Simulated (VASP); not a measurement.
# Nb6HN6 in VASP: single point with PBE+D3(BJ)

Aim: the single point of Nb6HN6 with PBE+D3(BJ).

Program: VASP 6.6.1. These are calculated values, not measurements. Logs are shortened: lines on timing, memory, paths and dates and some standing lists are left out, and cuts for length are marked.

## 1. The cell of the first run

The cell holds a slab with vacuum, 26 atoms: a = 6.201 Å, b = 6.201 Å, c = 24.329 Å, α = 90.00°, β = 90.00°, γ = 120.00°.

## 2. Single point, PBE+D3(BJ)

Contents of INCAR:

```
SYSTEM = Nb6HN6
ALGO     = Normal         ! electronic algorithm
DIPOL    = 0.5 0.5 0.476
EDIFF    = 1E-6           ! SCF threshold, eV
ENCUT    = 520            ! plane-wave cutoff, eV
GGA      = PE             ! functional
GGA_COMPAT= .False.      
IDIPOL   = 3            
ISIF     = 2              ! what is computed and relaxed
ISMEAR   = 0              ! smearing method
IVDW     = 12             ! dispersion correction
LASPH    = .True.         ! aspherical terms in the spheres
LCHARG   = .True.         ! write CHGCAR
LDIPOL   = .True.       
LELF     = .True.         ! ELF
LREAL    = .False.        ! projectors in reciprocal space
LVACPOTAV= .True.       
LVHAR    = .True.       
LWAVE    = .False.        ! write WAVECAR
NBANDS   = 128            ! bands
NELM     = 120            ! most SCF steps
NELMDL   = -8           
PREC     = Accurate       ! precision mode
SIGMA    = 0.1            ! smearing width, eV
```

Contents of KPOINTS:

```
k-points
0
Gamma
  4 4 1
  0 0 0
```

Contents of POSCAR:

```
Nb6HN6
1.0
    6.2011598392      0.0000000000      0.0000000000
   -3.1005799196      5.3703619537      0.0000000000
    0.0000000000      0.0000000000     24.3290322582
Nb N H
12 12 2
Direct
    0.1666666667      0.3333333333      0.3288252452
    0.1666666667      0.8333333333      0.3288252452
    0.6666666667      0.3333333333      0.3288252452
    0.6666666667      0.8333333333      0.3288252452
    0.5000000000      0.5000000000      0.4328825246
    0.5000000000      0.0000000000      0.4328825246
    0.0000000000      0.5000000000      0.4328825246
    0.0000000000      0.0000000000      0.4328825246
    0.8191941065      0.6616095990      0.5452933370
    0.8208820528      0.1586160049      0.5460499163
    0.3214049320      0.6613110804      0.5483764186
    0.3278880343      0.1644996333      0.5283954793
    0.3333333333      0.1666666667      0.3808538849
    0.3333333333      0.6666666667      0.3808538849
    0.8333333333      0.1666666667      0.3808538849
    0.8333333333      0.6666666667      0.3808538849
    0.6830259168      0.3406435554      0.4838649806
    0.6640544682      0.8325365617      0.4852310053
    0.1575981712      0.3438774663      0.4839215010
    0.1582713031      0.8141717866      0.4838755121
   -0.0083537163      0.4963878685      0.5818256063
   -0.0091090093     -0.0049298927      0.5779262272
    0.4945426840      0.5013533419      0.5797001938
    0.4948074442     -0.0059151830      0.5797488078
    0.1504438030      0.9194773330      0.6767049533
    0.1555059462      0.8463699240      0.7008207646
```

Potentials or basis: VASP PAW PBE potentials, release 64 (Nb_sv, N, H).

On the command line:

```
> cat potpaw_PBE.64/Nb_sv/POTCAR potpaw_PBE.64/N/POTCAR potpaw_PBE.64/H/POTCAR > POTCAR
> mpirun -np 1 vasp_std > vasp.out
```

OUTCAR:

```text
SYSTEM = Nb6HN6
   EDIFF = 1E-6
   ENCUT = 520
   GGA = PE
   ISIF = 2
   ISMEAR = 0
   IVDW = 12
   LASPH = .True.
   LREAL = .False.
   NELM = 120
   NELMDL = -8
   PREC = Accurate
 IVDW          = 12

 ion  position               nearest neighbor table
   1  0.167  0.333  0.329-  13 2.19  15 2.19  14 2.19
   2  0.167  0.833  0.329-  14 2.19  16 2.19  13 2.19
   3  0.667  0.333  0.329-  15 2.19  13 2.19  16 2.19
   4  0.667  0.833  0.329-  16 2.19  14 2.19  15 2.19
   5  0.500  0.500  0.433-  16 2.19  13 2.19  14 2.19  18 2.19  17 2.22  19 2.22  12 2.94
   6  0.500  0.000  0.433-  18 2.19  15 2.19  14 2.19  13 2.19  17 2.21  20 2.22  12 2.94
   7  0.000  0.500  0.433-  19 2.09  20 2.09  17 2.11  14 2.19  15 2.19  16 2.19
   8  0.000  0.000  0.433-  13 2.19  16 2.19  15 2.19  18 2.21  19 2.23  20 2.23  12 2.92
   9  0.819  0.662  0.545-  23 1.93  22 1.96  21 2.02  18 2.28  17 2.29  20 2.36
  10  0.821  0.159  0.546-  24 1.93  22 1.95  21 2.01  18 2.29  17 2.29  19 2.36
  11  0.321  0.661  0.548-  24 1.94  23 1.94  21 1.95  20 2.31  19 2.32  18 2.40
  12  0.328  0.164  0.528-  19 2.17  20 2.17  22 2.17  17 2.19  23 2.20  24 2.20   8 2.92   5 2.94
                             6 2.94
  13  0.333  0.167  0.381-   1 2.19   8 2.19   5 2.19   6 2.19   3 2.19   2 2.19
  14  0.333  0.667  0.381-   2 2.19   7 2.19   6 2.19   4 2.19   5 2.19   1 2.19
  15  0.833  0.167  0.381-   3 2.19   6 2.19   7 2.19   1 2.19   8 2.19   4 2.19
  16  0.833  0.667  0.381-   4 2.19   5 2.19   8 2.19   7 2.19   2 2.19   3 2.19
  17  0.683  0.341  0.484-   7 2.11  12 2.19   6 2.21   5 2.22   9 2.29  10 2.29
  18  0.664  0.833  0.485-   6 2.19   5 2.19   8 2.21   9 2.28  10 2.29  11 2.40
  19  0.158  0.344  0.484-   7 2.09  12 2.17   5 2.22   8 2.23  11 2.32  10 2.36
  20  0.158  0.814  0.484-   7 2.09  12 2.17   6 2.22   8 2.23  11 2.31   9 2.36
  21  0.992  0.496  0.582-  11 1.95  10 2.01   9 2.02
  22  0.991  0.995  0.578-  10 1.95   9 1.96  12 2.17
  23  0.495  0.501  0.580-   9 1.93  11 1.94  12 2.20
  24  0.495  0.994  0.580-  10 1.93  11 1.94  12 2.20
  25  0.150  0.919  0.677-  26 0.75
  26  0.156  0.846  0.701-  25 0.75

  LATTYP: Found a hexagonal cell.
 ALAT       =     6.2011598392
 C/A-ratio  =     3.9233035253

  Lattice vectors:

 A1 = (   6.2011598392,   0.0000000000,   0.0000000000)
 A2 = (  -3.1005799196,   5.3703619537,   0.0000000000)
 A3 = (   0.0000000000,   0.0000000000,  24.3290322582)

Analysis of symmetry for initial positions (statically):
=====================================================================
 Subroutine PRICEL returns:
 Original cell was already a primitive cell.

 Routine SETGRP: Setting up the symmetry group for a
 hexagonal supercell.

 Subroutine GETGRP returns: Found  1 space group operations
 (whereof  1 operations were pure point group operations)
 out of a pool of 24 trial point group operations.

The static configuration has the point symmetry C_1 .

Analysis of symmetry for dynamics (positions and initial velocities):
=====================================================================
 Subroutine PRICEL returns:
 Original cell was already a primitive cell.

 Routine SETGRP: Setting up the symmetry group for a
 hexagonal supercell.

 Subroutine GETGRP returns: Found  1 space group operations
 (whereof  1 operations were pure point group operations)
 out of a pool of 24 trial point group operations.

The dynamic configuration has the point symmetry C_1 .

 Subroutine INISYM returns: Found  1 space group operations
 (whereof  1 operations are pure point group operations),
 and found     1 'primitive' translations

----------------------------------------------------------------------------------------

                                     Primitive cell

  volume of cell :     810.2169

  direct lattice vectors                    reciprocal lattice vectors
     6.201159839  0.000000000  0.000000000     0.161260156  0.093103594  0.000000000
    -3.100579920  5.370361954  0.000000000     0.000000000  0.186207188  0.000000000
     0.000000000  0.000000000 24.329032258     0.000000000  0.000000000  0.041103156

  length of vectors
     6.201159839  6.201159839 24.329032258     0.186207188  0.186207188  0.041103156

  position of ions in fractional coordinates (direct lattice)
     0.166666667  0.333333333  0.328825245
     0.166666667  0.833333333  0.328825245
     0.666666667  0.333333333  0.328825245
     0.666666667  0.833333333  0.328825245
     0.500000000  0.500000000  0.432882525
     0.500000000  0.000000000  0.432882525
[... 18 lines left out ...]
     0.150443803  0.919477333  0.676704953
     0.155505946  0.846369924  0.700820765

  ion indices of the primitive-cell ions
   primitive index   ion index
                 1           1
                 2           2
                 3           3
                 4           4
                 5           5
                 6           6
[... 18 lines left out ...]
                25          25
                26          26

----------------------------------------------------------------------------------------

 KPOINTS: k-points

Automatic generation of k-mesh.
 Grid dimensions read from file:
 generate k-points for:    4    4    1

 Generating k-lattice:

  Cartesian coordinates                     Fractional coordinates (reciprocal lattice)
     0.040315039  0.023275899  0.000000000     0.250000000  0.000000000  0.000000000
     0.000000000  0.046551797  0.000000000     0.000000000  0.250000000  0.000000000
     0.000000000  0.000000000  0.041103156     0.000000000  0.000000000  1.000000000

  Length of vectors
     0.046551797  0.046551797  0.041103156

  Shift w.r.t. Gamma in fractional coordinates (k-lattice)
     0.000000000  0.000000000  0.000000000

 Subroutine IBZKPT returns following result:
 ===========================================

 Found     10 irreducible k-points:

 Following reciprocal coordinates:
            Coordinates               Weight
  0.000000  0.000000  0.000000      1.000000
  0.250000 -0.000000  0.000000      2.000000
  0.000000  0.250000  0.000000      2.000000
 -0.250000  0.250000  0.000000      2.000000
  0.500000 -0.000000  0.000000      1.000000
  0.000000  0.500000  0.000000      1.000000
  0.500000  0.500000  0.000000      1.000000
  0.250000  0.250000  0.000000      2.000000
 -0.250000  0.500000  0.000000      2.000000
  0.500000  0.250000  0.000000      2.000000
   k-points           NKPTS =     10   k-points in BZ     NKDIM =     10   number of bands    NBANDS=    128
   number of dos      NEDOS =    301   number of ions     NIONS =     26
   total plane-waves  NPLWV = 442368
   dimension x,y,z NGX =    48 NGY =   48 NGZ =  192
   dimension x,y,z NGXF=    96 NGYF=   96 NGZF=  384
   ions per type =              12  12   2
   NGX,Y,Z   is equivalent  to a cutoff of  12.87, 12.87, 13.12 a.u.
   NGXF,Y,Z  is equivalent  to a cutoff of  25.74, 25.74, 26.24 a.u.
 SYSTEM =  Nb6HN6
   PREC   = accura    normal or accurate (medium, high low for compatibility)
   ISTART =      0    job   : 0-new  1-cont  2-samecut
   ICHARG =      2    charge: 1-file 2-atom 10-const
   ISPIN  =      1    spin polarized calculation?
   LNONCOLLINEAR =      F non collinear calculations
   LSORBIT =      F    spin-orbit coupling
   LASPH  =      T    aspherical Exc in radial PAW
   ENCUT  =  520.0 eV  38.22 Ry    6.18 a.u.  11.53 11.53 45.24*2*pi/ulx,y,z
   NELM   =    120;   NELMIN=  2; NELMDL= -8     # of ELM steps
   EDIFF  = 0.1E-05   stopping-criterion for ELM
   LREAL  =      F    real-space projection
   EDIFFG = 0.1E-04   stopping-criterion for IOM
   NSW    =      0    number of steps for IOM
   IBRION =     -1    ionic relax: 0-MD 1-quasi-New 2-CG
   NFREE  =      0    steps in history (QN), initial steepest desc. (CG)
   ISIF   =      2    stress and relaxation
   ISYM   =      2    0-nonsym 1-usesym 2-fastsym
   POTIM  = 0.5000    time-step for ionic-motion
   TEBEG  =    0.0;   TEEND  =   0.0 temperature during run
   PSTRESS=    0.0 pullay stress
   NELECT =     218.0000    total number of electrons
   NUPDOWN=      -1.0000    fix difference up-down
   EMIN   =  10.00;   EMAX   =-10.00  energy-range for DOS
   EFERMI =   0.00;   METHOD = LEGACY
   ISMEAR =     0;   SIGMA  =   0.10  broadening in eV -4-tet -1-fermi 0-gaus
   EFERMI_NEDOS =   21; number of points for ismear=-14 and -15
   IALGO  =     38    algorithm
   IMIX   =      4    mixing-type and parameters
     AMIX     =   0.40;   BMIX     =  1.00
     AMIX_MAG =   1.60;   BMIX_MAG =  1.00
  volume/ion in A,a.u.               =      31.16       210.29
  Fermi-wavevector in a.u.,A,eV,Ry     =   1.056882  1.997218 15.197706  1.117000
  Thomas-Fermi vector in A             =   2.192134
   LORBIT       =      0    0 simple, 1 ext, 2 COOP (PROOUT), +10 PAW based schemes
   GGA     = PE    functional components
   LHFCALC =     F    Hartree Fock is set to
   AEXX    =    0.0000 exact exchange contribution
   IVDW    =    12    specifies the selected vdW correction
   LEPSILON=     F    determine dielectric tensor
   LRPA    =     F    only Hartree local field effects (RPA)
 non-spin polarized calculation
 Gauss-broadening in eV      SIGMA  =   0.10
  energy-cutoff  :      520.00
  volume of cell :      810.22
 maximum number of plane-waves:     21907
 NGX is ok and might be reduce to    48

 dipolmoment           0.000000      0.000000     -0.048351 electrons x Angstroem

 number of electron     218.0000003 magnetization

 dipolmoment           0.000000      0.000000      0.129449 electrons x Angstroem

 Free energy of the ion-electron system (eV)
  ---------------------------------------------------
  ext. energy  EPLUGINS =         0.00000000
  ---------------------------------------------------
  free energy    TOTEN  =      -243.66457432 eV

  energy without entropy =     -243.60692421  energy(sigma->0) =     -243.63574926

 E-fermi :   0.7325     XC(G=0):  -5.2570

 val. band max:        0.7142771418   @ k =   0.2500  -0.0000   0.0000
 cond. band min:       0.7339544755   @ k =   0.5000   0.5000   0.0000
 fundamental gap:      0.0196773336
 Fermi energy:         0.7325425841

 k-point     1 :       0.0000    0.0000    0.0000
  band No.  band energies     occupation
      1     -55.7806      2.00000
      2     -55.6224      2.00000
      3     -55.5513      2.00000
      4     -55.5421      2.00000
      5     -55.4859      2.00000
      6     -55.4262      2.00000
[... 1229 lines left out ...]
    120       2.0484      0.00000
    121       2.0575      0.00000
 [bands above 121 left out]

------------------------ aborting loop because EDIFF is reached ----------------------------------------

 Edisp (eV)   -8.62674

 E8    (eV) :    -3.8645

  FORCE on cell =-STRESS in cart. coord.  units (eV):
  Direction    XX          YY          ZZ          XY          YZ          ZX
  --------------------------------------------------------------------------------------
  -------------------------------------------------------------------------------------
  Total      -6.22236    -6.53334    -3.07228     0.13739     0.19042     0.37078
  in kB     -12.30450   -12.91947    -6.07534     0.27168     0.37655     0.73320
  external pressure =      -10.43 kB  Pullay stress =        0.00 kB

 VOLUME and BASIS-vectors are now :
 -----------------------------------------------------------------------------
  energy-cutoff  :      520.00
  volume of cell :      810.22
      direct lattice vectors                 reciprocal lattice vectors
     6.201159839  0.000000000  0.000000000     0.161260156  0.093103594  0.000000000
    -3.100579920  5.370361954  0.000000000     0.000000000  0.186207188  0.000000000
     0.000000000  0.000000000 24.329032258     0.000000000  0.000000000  0.041103156

 POSITION                                       TOTAL-FORCE (eV/Angst)
 -----------------------------------------------------------------------------------
      0.00000      1.79012      8.00000         0.008861     -0.064080      0.927572
     -1.55029      4.47530      8.00000        -0.051529      0.045073      0.930066
      3.10058      1.79012      8.00000        -0.063346     -0.032549      0.963561
      1.55029      4.47530      8.00000        -0.071292     -0.032825      0.393939
      1.55029      2.68518     10.53161         0.108632     -0.897057      0.547310
      3.10058      0.00000     10.53161        -0.695601      0.547700      0.521298
[... 18 lines left out ...]
     -1.91799      4.93793     16.46358         0.012693     -0.016415      0.027270
     -1.65992      4.54531     17.05029        -0.011156      0.017791     -0.025504
 -----------------------------------------------------------------------------------
    total drift:                                0.000350      0.000090      0.001660

  FREE ENERGIE OF THE ION-ELECTRON SYSTEM (eV)
  ---------------------------------------------------
  free  energy   TOTEN  =      -252.2913142148 eV

  energy  without entropy=     -252.2336641058  energy(sigma->0) =     -252.26248916

 vacuum level on the upper side and lower side of the slab         6.328         5.625
```

Wall time 87 min (1 thread of AMD EPYC 9755, shared host); peak memory 1.2 GiB.

Results:

| Property | Result |
| --- | --- |
| Free energy | -252.2913 eV |
| Largest force | 1.490 eV/Å |
| Band gap on the k mesh | zero (bands 109 and 110 overlap by 0.11 eV) |
| Dispersion energy per atom | -0.332 eV |

Forces in eV/Å, atoms in the order of the input:
```
Nb   0.009 -0.064  0.928
Nb  -0.052  0.045  0.930
Nb  -0.063 -0.033  0.964
Nb  -0.071 -0.033  0.394
Nb   0.109 -0.897  0.547
Nb  -0.696  0.548  0.521
Nb  -0.009 -0.024 -0.201
Nb   0.755  0.443  0.485
Nb   0.008 -0.008 -0.004
Nb  -0.013  0.004  0.004
Nb  -0.006  0.000  0.008
Nb   0.010 -0.006 -0.005
N    0.007 -0.004 -1.490
N   -0.097 -0.046 -0.961
N    0.013  0.122 -1.023
N    0.115 -0.053 -1.013
N   -0.008  0.001 -0.007
N   -0.008  0.002 -0.010
N   -0.003 -0.001 -0.004
N   -0.003  0.003 -0.006
N    0.014 -0.005 -0.015
N   -0.010  0.008 -0.020
N   -0.013  0.006 -0.004
N    0.011 -0.010 -0.018
H    0.013 -0.016  0.027
H   -0.011  0.018 -0.026
```
